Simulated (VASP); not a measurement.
**LiBe: single point with PBE**

Crystal: LiBe.

```
Li Be
1.0
     2.51493    0.00000    0.00000
     0.00000    2.51493    0.00000
     0.00000    0.00000    2.51493
Li Be
1 1
Cartesian
  0.0000 0.0000 0.0000
  1.2575 1.2575 1.2575
```

```json
{
 "Program": "VASP 6.6.1",
 "Task": "single point",
 "Functional": "PBE",
 "Potentials or basis": "VASP PAW PBE potentials, release 64 (Li_sv, Be)",
 "Cutoff": "520 eV",
 "k mesh": "16 × 16 × 16",
 "Occupations": "fermi-dirac, width 0.1 eV",
 "Spin": "no spin polarisation"
}
```

* Band gap on the k mesh: zero (an odd number of electrons rules out a gap without spin polarisation)

Levels at points of the mesh, in eV from the Fermi level:
```
           k point  band 1  band 2  band 3  band 4  band 5  band 6  band 7
(0.00, 0.00, 0.00)  -44.25   -7.09    7.94    7.94    7.94   12.92   12.92
(0.50, 0.00, 0.00)  -44.19   -4.21   -2.43   11.74   11.74   15.92   15.92
(0.50, 0.50, 0.00)  -44.13   -1.47   -1.47    2.86    8.15   14.19   20.12
(0.50, 0.50, 0.50)  -44.07    3.08    3.08    3.08    5.89    5.89    5.89
```

It took 16 s on 1 thread of Intel Xeon 8481C, on a shared host, peak memory 0.14 GiB.
